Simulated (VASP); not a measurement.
# BaF2 (Fm-3m) in VASP: relaxation of cell and atoms with PBE

Aim: the relaxation of cell and atoms of BaF2 with PBE.

All numbers are computed with VASP 6.6.1; they aren't measurements. Logs are shortened: lines on timing, memory, paths and dates and some standing lists are left out, and cuts for length are marked.

## (1) The cell of the first run

The structure is cubic, space group Fm-3m (No. 225). Conventional cell: a = 6.200 Å, b = 6.200 Å, c = 6.200 Å, α = 90.00°, β = 90.00°, γ = 90.00°. Within 3.5 Å of Ba (site symmetry m-3m) lie 8 F at 2.68 Å. F (site symmetry -43m) has 4 Ba at 2.68 Å and 6 F at 3.10 Å within 3.5 Å.

## (2) Relaxation of cell and atoms, PBE

INCAR reads:

```
SYSTEM = BaF2
ALGO = Normal ; EDIFF = 1E-7
EDIFFG = -0.005 ; ENCUT = 1350
GGA = PE ; GGA_COMPAT = .False.
IBRION = 2 ; ISIF = 3
ISMEAR = -1 ; LASPH = .True.
LCHARG = .False. ; LREAL = .False.
LWAVE = .False. ; NELM = 120
NELMIN = 4 ; NSW = 80
PREC = Accurate ; SIGMA = 0.02
```

KPOINTS reads:

```
k-points
0
Gamma
  6 6 6
  0 0 0
```

POSCAR reads:

```
BaF2
1.0
    0.0000000000      3.1000500000      3.1000500000
    3.1000500000      0.0000000000      3.1000500000
    3.1000500000      3.1000500000      0.0000000000
Ba F
1 2
Direct
    0.0000000000      0.0000000000      0.0000000000
    0.2500000000      0.2500000000      0.2500000000
    0.7500000000      0.7500000000      0.7500000000
```

Potentials or basis: VASP PAW PBE potentials, release 64 (Ba_sv, F_h).

Launch:

```console
cat potpaw_PBE.64/Ba_sv/POTCAR potpaw_PBE.64/F_h/POTCAR > POTCAR
mpirun -np 1 vasp_std > vasp.out
```

OUTCAR:

```text
SYSTEM = BaF2
   EDIFF = 1E-7
   EDIFFG = -0.005
   ENCUT = 1350
   GGA = PE
   IBRION = 2
   ISIF = 3
   ISMEAR = -1
   LASPH = .True.
   LREAL = .False.
   NELM = 120
   NELMIN = 4
   NSW = 80
   PREC = Accurate

 ion  position               nearest neighbor table
   1  0.000  0.000  0.000-   3 2.68   3 2.68   2 2.68   3 2.68   2 2.68   2 2.68   3 2.68   2 2.68

   2  0.250  0.250  0.250-   1 2.68   1 2.68   1 2.68   1 2.68
   3  0.750  0.750  0.750-   1 2.68   1 2.68   1 2.68   1 2.68

  LATTYP: Found a face centered cubic cell.
 ALAT       =     6.2001000000

  Lattice vectors:

 A1 = (   0.0000000000,   3.1000500000,   3.1000500000)
 A2 = (   3.1000500000,   0.0000000000,   3.1000500000)
 A3 = (   3.1000500000,   3.1000500000,   0.0000000000)

Analysis of symmetry for initial positions (statically):
=====================================================================
 Subroutine PRICEL returns:
 Original cell was already a primitive cell.

 Routine SETGRP: Setting up the symmetry group for a
 face centered cubic supercell.

 Subroutine GETGRP returns: Found 48 space group operations
 (whereof 48 operations were pure point group operations)
 out of a pool of 48 trial point group operations.

The static configuration has the point symmetry O_h .

Analysis of symmetry for dynamics (positions and initial velocities):
=====================================================================
 Subroutine PRICEL returns:
 Original cell was already a primitive cell.

 Routine SETGRP: Setting up the symmetry group for a
 face centered cubic supercell.

 Subroutine GETGRP returns: Found 48 space group operations
 (whereof 48 operations were pure point group operations)
 out of a pool of 48 trial point group operations.

The dynamic configuration has the point symmetry O_h .

 Subroutine INISYM returns: Found 48 space group operations
 (whereof 48 operations are pure point group operations),
 and found     1 'primitive' translations

----------------------------------------------------------------------------------------

                                     Primitive cell

  volume of cell :      59.5849

  direct lattice vectors                    reciprocal lattice vectors
     0.000000000  3.100050000  3.100050000    -0.161287721  0.161287721  0.161287721
     3.100050000  0.000000000  3.100050000     0.161287721 -0.161287721  0.161287721
     3.100050000  3.100050000  0.000000000     0.161287721  0.161287721 -0.161287721

  length of vectors
     4.384132754  4.384132754  4.384132754     0.279358528  0.279358528  0.279358528

  position of ions in fractional coordinates (direct lattice)
     0.000000000  0.000000000  0.000000000
     0.250000000  0.250000000  0.250000000
     0.750000000  0.750000000  0.750000000

  ion indices of the primitive-cell ions
   primitive index   ion index
                 1           1
                 2           2
                 3           3

----------------------------------------------------------------------------------------

 KPOINTS: k-points

Automatic generation of k-mesh.
 Grid dimensions read from file:
 generate k-points for:    6    6    6

 Generating k-lattice:

  Cartesian coordinates                     Fractional coordinates (reciprocal lattice)
    -0.026881287  0.026881287  0.026881287     0.166666667  0.000000000  0.000000000
     0.026881287 -0.026881287  0.026881287     0.000000000  0.166666667  0.000000000
     0.026881287  0.026881287 -0.026881287     0.000000000  0.000000000  0.166666667

  Length of vectors
     0.046559755  0.046559755  0.046559755

  Shift w.r.t. Gamma in fractional coordinates (k-lattice)
     0.000000000  0.000000000  0.000000000

 Subroutine IBZKPT returns following result:
 ===========================================

 Found     16 irreducible k-points:

 Following reciprocal coordinates:
            Coordinates               Weight
  0.000000  0.000000  0.000000      1.000000
  0.166667  0.000000  0.000000      8.000000
  0.333333  0.000000  0.000000      8.000000
  0.500000  0.000000  0.000000      4.000000
  0.166667  0.166667  0.000000      6.000000
  0.333333  0.166667  0.000000     24.000000
[... 8 lines left out ...]
 -0.333333  0.333333  0.166667     24.000000
 -0.333333  0.500000  0.166667     12.000000
   k-points           NKPTS =     16   k-points in BZ     NKDIM =     16   number of bands    NBANDS=     16
   number of dos      NEDOS =    301   number of ions     NIONS =      3
   total plane-waves  NPLWV = 157464
   dimension x,y,z NGX =    54 NGY =   54 NGZ =   54
   dimension x,y,z NGXF=   108 NGYF=  108 NGZF=  108
   ions per type =               1   2
   NGX,Y,Z   is equivalent  to a cutoff of  20.48, 20.48, 20.48 a.u.
   NGXF,Y,Z  is equivalent  to a cutoff of  40.95, 40.95, 40.95 a.u.
 SYSTEM =  BaF2
   PREC   = accura    normal or accurate (medium, high low for compatibility)
   ISTART =      0    job   : 0-new  1-cont  2-samecut
   ICHARG =      2    charge: 1-file 2-atom 10-const
   ISPIN  =      1    spin polarized calculation?
   LNONCOLLINEAR =      F non collinear calculations
   LSORBIT =      F    spin-orbit coupling
   LASPH  =      T    aspherical Exc in radial PAW
   ENCUT  = 1350.0 eV  99.22 Ry    9.96 a.u.  13.13 13.13 13.13*2*pi/ulx,y,z
   NELM   =    120;   NELMIN=  4; NELMDL= -5     # of ELM steps
   EDIFF  = 0.1E-06   stopping-criterion for ELM
   LREAL  =      F    real-space projection
   EDIFFG = -.5E-02   stopping-criterion for IOM
   NSW    =     80    number of steps for IOM
   IBRION =      2    ionic relax: 0-MD 1-quasi-New 2-CG
   NFREE  =      1    steps in history (QN), initial steepest desc. (CG)
   ISIF   =      3    stress and relaxation
   ISYM   =      2    0-nonsym 1-usesym 2-fastsym
   POTIM  = 0.5000    time-step for ionic-motion
   TEBEG  =    0.0;   TEEND  =   0.0 temperature during run
   PSTRESS=    0.0 pullay stress
   NELECT =      24.0000    total number of electrons
   NUPDOWN=      -1.0000    fix difference up-down
   EMIN   =  10.00;   EMAX   =-10.00  energy-range for DOS
   EFERMI =   0.00;   METHOD = LEGACY
   ISMEAR =    -1;   SIGMA  =   0.02  broadening in eV -4-tet -1-fermi 0-gaus
   EFERMI_NEDOS =   21; number of points for ismear=-14 and -15
   IALGO  =     38    algorithm
   IMIX   =      4    mixing-type and parameters
     AMIX     =   0.40;   BMIX     =  1.00
     AMIX_MAG =   1.60;   BMIX_MAG =  1.00
  volume/ion in A,a.u.               =      19.86       134.03
  Fermi-wavevector in a.u.,A,eV,Ry     =   1.209019  2.284715 19.888011  1.461728
  Thomas-Fermi vector in A             =   2.344609
   LORBIT       =      0    0 simple, 1 ext, 2 COOP (PROOUT), +10 PAW based schemes
   GGA     = PE    functional components
   LHFCALC =     F    Hartree Fock is set to
   AEXX    =    0.0000 exact exchange contribution
   IVDW    =     0    specifies the selected vdW correction
   LEPSILON=     F    determine dielectric tensor
   LRPA    =     F    only Hartree local field effects (RPA)
 conjugate gradient relaxation of ions
 non-spin polarized calculation
  energy-cutoff  :     1350.00
  volume of cell :       59.58
 maximum number of plane-waves:      6754
 NGX is ok and might be reduce to    54

--------------------------------------- Ionic step        1  -------------------------------------------

 number of electron      23.9999998 magnetization

 Free energy of the ion-electron system (eV)
  ---------------------------------------------------
  ext. energy  EPLUGINS =         0.00000000
  ---------------------------------------------------
  free energy    TOTEN  =       -17.12443142 eV

  energy without entropy =      -17.12443142  energy(sigma->0) =      -17.12443142

------------------------ aborting loop because EDIFF is reached ----------------------------------------

  FORCE on cell =-STRESS in cart. coord.  units (eV):
  Direction    XX          YY          ZZ          XY          YZ          ZX
  --------------------------------------------------------------------------------------
  -------------------------------------------------------------------------------------
  Total        0.8306036      0.8306036      0.8306036     -0.0000000      0.0000000      0.0000000
  in kB       22.3340918     22.3340918     22.3340918     -0.0000000      0.0000000      0.0000000
  external PRESSURE =      22.3340918 kB  Pullay stress =       0.0000000 kB

 VOLUME and BASIS-vectors are now :
 -----------------------------------------------------------------------------
  energy-cutoff  :     1350.00
  volume of cell :       59.58
      direct lattice vectors                 reciprocal lattice vectors
     0.000000000  3.100050000  3.100050000    -0.161287721  0.161287721  0.161287721
     3.100050000  0.000000000  3.100050000     0.161287721 -0.161287721  0.161287721
     3.100050000  3.100050000  0.000000000     0.161287721  0.161287721 -0.161287721
[... 38 lines left out ...]
 POSITION                                       TOTAL-FORCE (eV/Angst)
 -----------------------------------------------------------------------------------
      6.28291      3.14146      3.14146        -0.000000     -0.000000     -0.000000
      1.57073      1.57073      1.57073         0.000000      0.000000     -0.000000
      4.71219      4.71219      4.71219        -0.000000     -0.000000      0.000000
 -----------------------------------------------------------------------------------
    total drift:                                0.000000      0.000000      0.000000

  FREE ENERGIE OF THE ION-ELECTRON SYSTEM (eV)
  ---------------------------------------------------
  free  energy   TOTEN  =       -17.1396034254 eV

  energy  without entropy=      -17.1396034254  energy(sigma->0) =      -17.13960343

--------------------------------------- Ionic step        3  -------------------------------------------

 number of electron      23.9999999 magnetization

 Free energy of the ion-electron system (eV)
  ---------------------------------------------------
  ext. energy  EPLUGINS =         0.00000000
  ---------------------------------------------------
  free energy    TOTEN  =       -17.13966361 eV

  energy without entropy =      -17.13966361  energy(sigma->0) =      -17.13966361

 E-fermi :  -1.4474     XC(G=0):  -8.5304

 val. band max:       -1.9467464950   @ k =  -0.1667   0.1667   0.0000
 cond. band min:       4.6697545781   @ k =   0.0000   0.0000   0.0000
 fundamental gap:      6.6165010731
 Fermi energy:        -1.4473791112

 k-point     1 :       0.0000    0.0000    0.0000
  band No.  band energies     occupation
      1     -25.1372      2.00000
      2     -20.8154      2.00000
      3     -20.8100      2.00000
      4     -10.0252      2.00000
      5     -10.0252      2.00000
      6     -10.0252      2.00000
[... 8 lines left out ...]
     15       7.1058      0.00000
     16       9.1555      0.00000
[... 305 lines left out ...]
 POSITION                                       TOTAL-FORCE (eV/Angst)
 -----------------------------------------------------------------------------------
     -0.00000      0.00000      0.00000        -0.000000      0.000000     -0.000000
      1.56930      1.56930      1.56930        -0.000000     -0.000000     -0.000000
      4.70790      4.70790      4.70790         0.000000      0.000000      0.000000
 -----------------------------------------------------------------------------------
    total drift:                                0.000000      0.000000      0.000000

  FREE ENERGIE OF THE ION-ELECTRON SYSTEM (eV)
  ---------------------------------------------------
  free  energy   TOTEN  =       -17.1396636086 eV

  energy  without entropy=      -17.1396636086  energy(sigma->0) =      -17.13966361

 reached required accuracy - stopping structural energy minimisation
```

Wall time 3 min (1 thread of AMD EPYC 7R13 (Zen 3), shared host); peak memory 0.43 GiB.

What came out:

```yaml
Free_energy: -17.1397 eV
Relaxed_volume: 20.61 Å³/atom
Relaxed_cell: a = 4.439 Å, b = 4.439 Å, c = 4.439 Å, α = 60.00°, β = 60.00°, γ = 60.00°
Space_group_after_relaxing_to_0.1_Å: Fm-3m (No. 225)
Energy_gained_by_relaxing: 5.1 meV/atom
Ionic_steps: 3
Pressure_after_relaxing: 0.0 GPa
Band_gap_on_the_k_mesh: 6.62 eV (least direct gap 6.67 eV)
```

The path:
```
step  energy change (eV)  largest force (eV/Å)  pressure (GPa)  volume (Å³)
   1              0.0000                0.0000            2.23        59.58
   2             -0.0152                0.0000           -0.15        62.00
   3             -0.0152                0.0000            0.00        61.84
```

Final structure:
```cif
data_structure
_symmetry_space_group_name_H-M 'P 1'
_symmetry_Int_Tables_number 1
_cell_length_a 4.4386
_cell_length_b 4.4386
_cell_length_c 4.4386
_cell_angle_alpha 60.000
_cell_angle_beta 60.000
_cell_angle_gamma 60.000
_cell_volume 61.84
loop_
_atom_site_label
_atom_site_type_symbol
_atom_site_fract_x
_atom_site_fract_y
_atom_site_fract_z
_atom_site_occupancy
Ba1 Ba 0.00000 0.00000 0.00000 1
F1 F 0.25000 0.25000 0.25000 1
F2 F 0.75000 0.75000 0.75000 1
```

Levels at points of the mesh, in eV from the valence-band top:
| k point | band 10 | band 11 | band 12 | band 13 | band 14 | band 15 |
| --- | --- | --- | --- | --- | --- | --- |
| (0.00, 0.00, 0.00) | -0.05 | -0.05 | -0.05 | 6.62 | 9.05 | 9.05 |
| (0.50, 0.00, 0.00) | -0.34 | -0.16 | -0.16 | 8.89 | 9.03 | 9.03 |
| (0.50, 0.50, 0.00) | -0.30 | -0.30 | -0.09 | 7.19 | 8.82 | 10.45 |

Caveat: spin-orbit coupling is left out, which moves the levels of the heavy elements. Zero-point motion and thermal expansion aren't in these numbers.
